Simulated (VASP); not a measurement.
# Se (P3_121) in VASP: a series of runs, part 2 of 2

VASP 6.6.1.

## Step 3: Single point, PBEsol (in-plane strain -0.005)

INCAR reads:

```
SYSTEM = Se
PREC     = Accurate       ! precision mode
ENCUT    = 500            ! plane-wave cutoff, eV
EDIFF    = 1E-6           ! SCF threshold, eV
ISMEAR   = 0              ! smearing method
SIGMA    = 0.01           ! smearing width, eV
LREAL    = .False.        ! projectors in reciprocal space
LASPH    = .True.         ! aspherical terms in the spheres
NELM     = 120            ! most SCF steps
ALGO     = Normal         ! electronic algorithm
ISIF     = 2              ! what is computed and relaxed
LWAVE    = .False.        ! write WAVECAR
LCHARG   = .False.        ! write CHGCAR
GGA      = PS             ! functional
NBANDS   = 16             ! bands
GGA_COMPAT= .False.
```

KPOINTS reads:

```
regular mesh
0
Gamma
  6 6 6
  0 0 0
```

POSCAR reads:

```
Se
1.0
    4.0174836304      0.0000000000      0.0000000000
   -2.0087418152      3.4792428832      0.0000000000
    0.0000000000      0.0000000000      5.1380723847
Se
3
Direct
    0.2487243637      0.0000000000      0.3333333333
    0.0000000000      0.2487243637      0.6666666667
    0.7512756363      0.7512756363      0.0000000000
```

Potentials or basis: VASP PAW PBE potentials, release 64 (Se).

Run with:

```
$ cat potpaw_PBE.64/Se/POTCAR > POTCAR
$ mpirun -np 1 vasp_std > vasp.out
```

OUTCAR:

```text
SYSTEM = Se
   PREC = Accurate
   ENCUT = 500
   EDIFF = 1E-6
   ISMEAR = 0
   LREAL = .False.
   LASPH = .True.
   NELM = 120
   ISIF = 2
   GGA = PS

 ion  position               nearest neighbor table
   1  0.249  0.000  0.333-   3 2.43   2 2.43
   2  0.000  0.249  0.667-   3 2.43   1 2.43
   3  0.751  0.751  0.000-   2 2.43   1 2.43

  LATTYP: Found a hexagonal cell.
 ALAT       =     4.0174836304
 C/A-ratio  =     1.2789280200

  Lattice vectors:

 A1 = (   4.0174836304,   0.0000000000,   0.0000000000)
 A2 = (  -2.0087418152,   3.4792428832,   0.0000000000)
 A3 = (   0.0000000000,   0.0000000000,   5.1380723847)

Analysis of symmetry for initial positions (statically):
=====================================================================
 Subroutine PRICEL returns:
 Original cell was already a primitive cell.

 Routine SETGRP: Setting up the symmetry group for a
 hexagonal supercell.

 Subroutine GETGRP returns: Found  6 space group operations
 (whereof  2 operations were pure point group operations)
 out of a pool of 24 trial point group operations.

The static configuration has the point symmetry C_2 .
 The point group associated with its full space group is D_3 .

Analysis of symmetry for dynamics (positions and initial velocities):
=====================================================================
 Subroutine PRICEL returns:
 Original cell was already a primitive cell.

 Routine SETGRP: Setting up the symmetry group for a
 hexagonal supercell.

 Subroutine GETGRP returns: Found  6 space group operations
 (whereof  2 operations were pure point group operations)
 out of a pool of 24 trial point group operations.

The dynamic configuration has the point symmetry C_2 .
 The point group associated with its full space group is D_3 .

 Subroutine INISYM returns: Found  6 space group operations
 (whereof  2 operations are pure point group operations),
 and found     1 'primitive' translations

[... 117 lines left out ...]
  volume/ion in A,a.u.               =      23.94       161.55
  Fermi-wavevector in a.u.,A,eV,Ry     =   1.032173  1.950525 14.495400  1.065382
  Thomas-Fermi vector in A             =   2.166358
   LORBIT       =      0    0 simple, 1 ext, 2 COOP (PROOUT), +10 PAW based schemes
   GGA     = PS    functional components
   LHFCALC =     F    Hartree Fock is set to
   AEXX    =    0.0000 exact exchange contribution
   IVDW    =     0    specifies the selected vdW correction
   LEPSILON=     F    determine dielectric tensor
   LRPA    =     F    only Hartree local field effects (RPA)
 non-spin polarized calculation
 Gauss-broadening in eV      SIGMA  =   0.01
  energy-cutoff  :      500.00
  volume of cell :       71.82
 maximum number of plane-waves:      1848
 NGX is ok and might be reduce to    30

 number of electron      18.0000002 magnetization

 Free energy of the ion-electron system (eV)
  ---------------------------------------------------
  ext. energy  EPLUGINS =         0.00000000
  ---------------------------------------------------
  free energy    TOTEN  =       -11.55739106 eV

  energy without entropy =      -11.55739106  energy(sigma->0) =      -11.55739106

 E-fermi :   3.8821     XC(G=0):  -9.7236

 val. band max:        3.8346994107   @ k =   0.3333   0.3333   0.5000
 cond. band min:       4.2121755745   @ k =   0.3333   0.3333   0.5000
 fundamental gap:      0.3774761638
 Fermi energy:         3.8820977954

 k-point     1 :       0.0000    0.0000    0.0000
  band No.  band energies     occupation
      1     -12.3012      2.00000
      2      -8.1820      2.00000
      3      -8.1820      2.00000
      4       0.1440      2.00000
      5       0.3813      2.00000
      6       0.3813      2.00000
[... 433 lines left out ...]
      3      -6.8892      2.00000
      4      -1.6069      2.00000
      5      -0.9349      2.00000
      6       0.0854      2.00000
[... 8 lines left out ...]
     15      11.4715      0.00000
     16      12.3092      0.00000

 [... further k-points ...]

------------------------ aborting loop because EDIFF is reached ----------------------------------------

  FORCE on cell =-STRESS in cart. coord.  units (eV):
  Direction    XX          YY          ZZ          XY          YZ          ZX
  --------------------------------------------------------------------------------------
  -------------------------------------------------------------------------------------
  Total        0.2314737      0.2314737      0.1892044     -0.0000000      0.0000000     -0.0000000
  in kB        5.1638441      5.1638441      4.2208776     -0.0000000      0.0000000     -0.0000000
  external PRESSURE =       4.8495219 kB  Pullay stress =       0.0000000 kB

 VOLUME and BASIS-vectors are now :
 -----------------------------------------------------------------------------
  energy-cutoff  :      500.00
  volume of cell :       71.82
      direct lattice vectors                 reciprocal lattice vectors
     4.017483630  0.000000000  0.000000000     0.248912029  0.143709427  0.000000000
    -2.008741815  3.479242883  0.000000000     0.000000000  0.287418853  0.000000000
     0.000000000  0.000000000  5.138072385     0.000000000  0.000000000  0.194625518

 POSITION                                       TOTAL-FORCE (eV/Angst)
 -----------------------------------------------------------------------------------
      0.99925      0.00000      1.71269         0.078951     -0.000000     -0.000000
     -0.49962      0.86537      3.42538        -0.039476      0.068374      0.000000
      1.50912      2.61387      0.00000        -0.039476     -0.068374      0.000000
 -----------------------------------------------------------------------------------
    total drift:                               -0.000001     -0.000001      0.000000

  FREE ENERGIE OF THE ION-ELECTRON SYSTEM (eV)
  ---------------------------------------------------
  free  energy   TOTEN  =       -11.5573910643 eV

  energy  without entropy=      -11.5573910643  energy(sigma->0) =      -11.55739106
```

stdout:

```text
POSCAR found type information on POSCAR Se
 POSCAR found :  1 types and       3 ions
 scaLAPACK will be used
 -----------------------------------------------------------------------------
|                                                                             |
|                                                                             |
|     You enforced a specific xc type in the INCAR file but a different       |
|     I HOPE YOU KNOW WHAT YOU ARE DOING!                                     |
|                                                                             |
 -----------------------------------------------------------------------------

 LDA part: xc-table for (Slater+PW92), standard interpolation
 POSCAR, INCAR and KPOINTS ok, starting setup
 FFT: planning ... GRIDC
 FFT: planning ... GRID_SOFT
 FFT: planning ... GRID
 WAVECAR not read
 entering main loop
```

Run time: 30 s. Hardware: 1 thread of Intel Xeon 8481C, shared host; peak memory 0.19 GiB.

Results:

* Free energy: -11.5574 eV
* Pressure: 0.5 GPa
* Largest force: 0.079 eV/Å
* Band gap on the k mesh: 0.38 eV

Forces on the atoms (eV/Å):
```
Se   0.079  0.000  0.000
Se  -0.039  0.068  0.000
Se  -0.039 -0.068  0.000
```

Levels at points of the mesh, in eV from the valence-band top:
```
           k point  band 5  band 6  band 7  band 8  band 9  band 10  band 11  band 12  band 13  band 14
(0.00, 0.00, 0.00)   -3.45   -3.45   -1.91   -1.91   -0.56     1.41     1.41     2.07     6.22     6.22
(0.50, 0.00, 0.00)   -5.09   -3.89   -3.73   -1.51   -1.00     1.39     1.65     4.21     4.32     8.55
(0.00, 0.00, 0.50)   -3.12   -3.12   -1.44   -1.35   -1.35     0.87     0.90     0.90     5.43     6.93
(0.50, 0.00, 0.50)   -4.44   -4.32   -2.53   -2.05   -0.13     1.21     2.46     2.98     5.84     7.17
```

Caveat: the cell differs from its parent crystal (in-plane strain -0.005); the PAW data sets were made with another functional, which shifts forces and pressure a little.

## Step 4: Single point, PBEsol (in-plane strain -0.01)

INCAR reads:

```
PREC = Accurate
ENCUT = 500
EDIFF = 1E-6
ISMEAR = 0
SIGMA = 0.01
LREAL = F
LASPH = T
NELM = 120
ALGO = Normal
ISIF = 2
LWAVE = F
LCHARG = T
GGA = PS
LELF = T
LVHAR = T
NBANDS = 16
GGA_COMPAT = F
```

KPOINTS reads:

```
Automatic mesh
0
Gamma
  6 6 6
```

POSCAR reads:

```
Se
1.0
    3.9972952704      0.0000000000      0.0000000000
   -1.9986476352      3.4617592506      0.0000000000
    0.0000000000      0.0000000000      5.1534404975
Se
3
Direct
    0.2487243637      0.0000000000      0.3333333333
    0.0000000000      0.2487243637      0.6666666667
    0.7512756363      0.7512756363      0.0000000000
```

Potentials or basis: VASP PAW PBE potentials, release 64 (Se).

Run with:

```
$ cat potpaw_PBE.64/Se/POTCAR > POTCAR
$ mpirun -np 1 vasp_std > vasp.out
```

OUTCAR:

```text
PREC = Accurate
   ENCUT = 500
   EDIFF = 1E-6
   ISMEAR = 0
   LREAL = F
   LASPH = T
   NELM = 120
   ISIF = 2
   GGA = PS

 ion  position               nearest neighbor table
   1  0.249  0.000  0.333-   3 2.43   2 2.43
   2  0.000  0.249  0.667-   3 2.43   1 2.43
   3  0.751  0.751  0.000-   1 2.43   2 2.43

  LATTYP: Found a hexagonal cell.
 ALAT       =     3.9972952704
 C/A-ratio  =     1.2892318803

[... 650 lines left out ...]
------------------------ aborting loop because EDIFF is reached ----------------------------------------

  FORCE on cell =-STRESS in cart. coord.  units (eV):
  Direction    XX          YY          ZZ          XY          YZ          ZX
  --------------------------------------------------------------------------------------
  -------------------------------------------------------------------------------------
  Total        0.3938408      0.3938408      0.2858859     -0.0000000      0.0000000     -0.0000000
  in kB        8.8485270      8.8485270      6.4230745     -0.0000000      0.0000000     -0.0000000
  external PRESSURE =       8.0400428 kB  Pullay stress =       0.0000000 kB

 VOLUME and BASIS-vectors are now :
 -----------------------------------------------------------------------------
  energy-cutoff  :      500.00
  volume of cell :       71.31
      direct lattice vectors                 reciprocal lattice vectors
     3.997295270  0.000000000  0.000000000     0.250169160  0.144435232  0.000000000
    -1.998647635  3.461759251  0.000000000     0.000000000  0.288870464  0.000000000
     0.000000000  0.000000000  5.153440498     0.000000000  0.000000000  0.194045124

 POSITION                                       TOTAL-FORCE (eV/Angst)
 -----------------------------------------------------------------------------------
      0.99422      0.00000      1.71781         0.124253      0.000000      0.000000
     -0.49711      0.86102      3.43563        -0.062127      0.107606     -0.000000
      1.50154      2.60074      0.00000        -0.062127     -0.107606      0.000000
 -----------------------------------------------------------------------------------
    total drift:                               -0.000000     -0.000001      0.000000

  FREE ENERGIE OF THE ION-ELECTRON SYSTEM (eV)
  ---------------------------------------------------
  free  energy   TOTEN  =       -11.5548888252 eV

  energy  without entropy=      -11.5548888252  energy(sigma->0) =      -11.55488883
```

Run time: 33 s. Hardware: 1 thread of Intel Xeon 8481C, shared host; peak memory 0.19 GiB.

What came out:

| Quantity | Value |
| --- | --- |
| Free energy | -11.5549 eV |
| Pressure | 0.8 GPa |
| Largest force | 0.124 eV/Å |
| Band gap on the k mesh | 0.32 eV |

Forces in eV/Å, atoms in the order of the input:
```
Se   0.124  0.000  0.000
Se  -0.062  0.108  0.000
Se  -0.062 -0.108  0.000
```

Caveat: the cell differs from its parent crystal (in-plane strain -0.01); the PAW data sets were made with another functional, which shifts forces and pressure a little. A k mesh can miss the band edges.

## Step 5: Single point, PBEsol (in-plane strain +0.005)

INCAR reads:

```
SYSTEM = Se
  PREC = Accurate
  ENCUT = 500
  EDIFF = 1E-6
  ISMEAR = 0
  SIGMA = 0.01
  LREAL = .False.
  LASPH = .True.
  NELM = 120
  ALGO = Normal
  ISIF = 2
  LWAVE = .False.
  LCHARG = .True.
  GGA = PS
  LELF = .True.
  LVHAR = .True.
  NBANDS = 16
  GGA_COMPAT = .False.
```

KPOINTS reads:

```
Automatic mesh
0
Gamma
  6 6 6
  0 0 0
```

POSCAR reads:

```
Se
1.0
    4.0578603503      0.0000000000      0.0000000000
   -2.0289301751      3.5142101484      0.0000000000
    0.0000000000      0.0000000000      5.1073361591
Se
3
Direct
    0.2487243637      0.0000000000      0.3333333333
    0.0000000000      0.2487243637      0.6666666667
    0.7512756363      0.7512756363      0.0000000000
```

Run with:

```
$ cat potpaw_PBE.64/Se/POTCAR > POTCAR
$ mpirun -np 1 vasp_std > vasp.out
```

Run time: 23 s. Hardware: 1 thread of Intel Xeon 8481C, shared host; peak memory 0.19 GiB.

It converged, with:

| Quantity | Value |
| --- | --- |
| Free energy | -11.5584 eV |
| Pressure | -0.1 GPa |
| Largest force | 0.013 eV/Å |
| Band gap on the k mesh | 0.49 eV |

Forces in eV/Å, atoms in the order of the input:
```
Se  -0.013  0.000  0.000
Se   0.006 -0.011  0.000
Se   0.006  0.011  0.000
```

Stress tensor (GPa, compression positive):
```
-0.19  0.00  0.00
 0.00 -0.19  0.00
 0.00  0.00  0.00
```

Levels at points of the mesh, in eV from the valence-band top:
```tsv
k point	band 5	band 6	band 7	band 8	band 9	band 10	band 11	band 12	band 13	band 14
(0.00, 0.00, 0.00)	-3.46	-3.46	-1.91	-1.91	-0.56	1.44	1.44	2.00	6.27	6.27
(0.50, 0.00, 0.00)	-5.01	-3.86	-3.61	-1.48	-0.98	1.42	1.66	4.28	4.29	8.45
(0.00, 0.00, 0.50)	-3.14	-3.14	-1.39	-1.38	-1.38	0.86	0.86	0.90	5.55	6.90
(0.50, 0.00, 0.50)	-4.40	-4.28	-2.48	-1.98	-0.07	1.31	2.50	2.94	5.91	7.27
```

Caveat: the cell differs from its parent crystal (in-plane strain +0.005); the PAW data sets were made with another functional, which shifts forces and pressure a little.

## Step 6: Single point, PBEsol (in-plane strain +0.01)

INCAR reads:

```
PREC     = Accurate       # precision mode
ENCUT    = 500            # plane-wave cutoff, eV
EDIFF    = 1E-6           # SCF threshold, eV
ISMEAR   = 0              # smearing method
SIGMA    = 0.01           # smearing width, eV
LREAL    = F              # projectors in reciprocal space
LASPH    = T              # aspherical terms in the spheres
NELM     = 120            # most SCF steps
ALGO     = Normal         # electronic algorithm
ISIF     = 2              # what is computed and relaxed
LWAVE    = F              # write WAVECAR
LCHARG   = F              # write CHGCAR
GGA      = PS             # functional
NBANDS   = 16             # bands
GGA_COMPAT= F
```

KPOINTS reads:

```
regular mesh
0
Gamma
  6 6 6
```

POSCAR reads:

```
Se
1.0
    4.0780487102      0.0000000000      0.0000000000
   -2.0390243551      3.5316937809      0.0000000000
    0.0000000000      0.0000000000      5.0919680463
Se
3
Direct
    0.2487243637      0.0000000000      0.3333333333
    0.0000000000      0.2487243637      0.6666666667
    0.7512756363      0.7512756363      0.0000000000
```

Potentials or basis: VASP PAW PBE potentials, release 64 (Se).

Run with:

```
$ cat potpaw_PBE.64/Se/POTCAR > POTCAR
$ mpirun -np 1 vasp_std > vasp.out
```

Wall time 45 s (1 thread of Intel Xeon 8481C, shared host); peak memory 0.19 GiB.

The run converged. Its results:

```yaml
Free_energy: -11.5570 eV
Pressure: -0.4 GPa
Largest_force: 0.059 eV/Å
Band_gap_on_the_k_mesh: 0.55 eV
```

Forces in eV/Å, atoms in the order of the input:
```
Se  -0.059  0.000  0.000
Se   0.029 -0.051  0.000
Se   0.029  0.051  0.000
```

Stress tensor (GPa, compression positive):
```
-0.53  0.00  0.00
 0.00 -0.53  0.00
 0.00  0.00 -0.20
```

Levels at points of the mesh, in eV from the valence-band top:
| k point | band 5 | band 6 | band 7 | band 8 | band 9 | band 10 | band 11 | band 12 | band 13 | band 14 |
| --- | --- | --- | --- | --- | --- | --- | --- | --- | --- | --- |
| (0.00, 0.00, 0.00) | -3.47 | -3.47 | -1.91 | -1.91 | -0.56 | 1.45 | 1.45 | 1.97 | 6.30 | 6.30 |
| (0.50, 0.00, 0.00) | -4.97 | -3.84 | -3.55 | -1.46 | -0.97 | 1.43 | 1.66 | 4.27 | 4.31 | 8.40 |
| (0.00, 0.00, 0.50) | -3.14 | -3.14 | -1.39 | -1.39 | -1.37 | 0.84 | 0.84 | 0.91 | 5.62 | 6.89 |
| (0.50, 0.00, 0.50) | -4.37 | -4.26 | -2.46 | -1.94 | -0.04 | 1.36 | 2.53 | 2.92 | 5.95 | 7.31 |

Caveat: the cell differs from its parent crystal (in-plane strain +0.01); the PAW data sets were made with another functional, which shifts forces and pressure a little.

## Step 7: Overview

```csv
cell,gap on the mesh (eV),pressure (GPa),largest force (eV/Å)
"a = 4.118, b = 4.118, c = 5.061 Å, angles 90.0, 90.0, 120.0°, 3 atoms",0.63,-1.0,0.15
"a = 4.017, b = 4.017, c = 5.138 Å, angles 90.0, 90.0, 120.0°, 3 atoms",0.38,0.5,0.08
"a = 3.997, b = 3.997, c = 5.153 Å, angles 90.0, 90.0, 120.0°, 3 atoms",0.32,0.8,0.12
"a = 4.058, b = 4.058, c = 5.107 Å, angles 90.0, 90.0, 120.0°, 3 atoms",0.49,-0.1,0.01
"a = 4.078, b = 4.078, c = 5.092 Å, angles 90.0, 90.0, 120.0°, 3 atoms",0.55,-0.4,0.06
```

Alike in all rows: task single point; level PBEsol; potentials or basis VASP PAW PBE potentials, release 64 (Se); no spin polarisation; k mesh 6 × 6 × 6; cutoff (eV) 500; smearing gaussian 0.01 eV.

Caveats: the PAW data sets were made with another functional, which shifts forces and pressure a little.

Absolute energies hang on the potentials; compare differences alone.
